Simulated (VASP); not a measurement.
Input of a VASP 6.6.1 run:

The input INCAR:

```
ALGO = Normal
EDIFF = 1E-6
ENCUT = 520
GGA = PE
ISIF = 2
ISMEAR = 0
LASPH = T
LCHARG = F
LREAL = F
LWAVE = F
NBANDS = 35
NELM = 100
PREC = Accurate
SIGMA = 0.1
```

File KPOINTS:

```
k-points
0
Gamma
  6 6 2
```

The input POSCAR:

```
ScGa2AsP2
1.0
    4.9369518247      0.0000000035      0.0000000000
   -2.4684759154      4.2755256957      0.0000000000
    0.0000000000      0.0000000000      9.3677439758
Sc Ga P As
1 2 2 1
Direct
    0.0000000000      0.0000000000      0.0000000000
    0.6666666667      0.3333333333      0.5000000000
    0.3333333333      0.6666666667      0.5000000000
    0.0000000000      0.0000000000      0.7511071289
    0.0000000000      0.0000000000      0.2488928711
    0.0000000000      0.0000000000      0.5000000000
```

Potentials or basis: VASP PAW PBE potentials, release 64 (Sc_sv, Ga_d, P, As).

The run is started by

```sh
$ cat potpaw_PBE.64/Sc_sv/POTCAR potpaw_PBE.64/Ga_d/POTCAR potpaw_PBE.64/P/POTCAR potpaw_PBE.64/As/POTCAR > POTCAR
$ mpirun -np 1 vasp_std > vasp.out
```

Predict the band gap on the k mesh.

zero (bands 26 and 27 overlap by 1.09 eV).

What does it give for the pressure?

0.2 GPa.

Forces in eV/Å, atoms in the order of the input:
```
Sc   0.000  0.000  0.000
Ga   0.000  0.000  0.000
Ga   0.000  0.000  0.000
P    0.000  0.000  0.003
P    0.000  0.000 -0.003
As   0.000  0.000  0.000
```

Cost: the PBE single point behind this (6 atoms in its input) took 2.8 min of wall time on one MPI rank of Intel Xeon Platinum 8488C (Sapphire Rapids). The host was shared, so the time is rough.
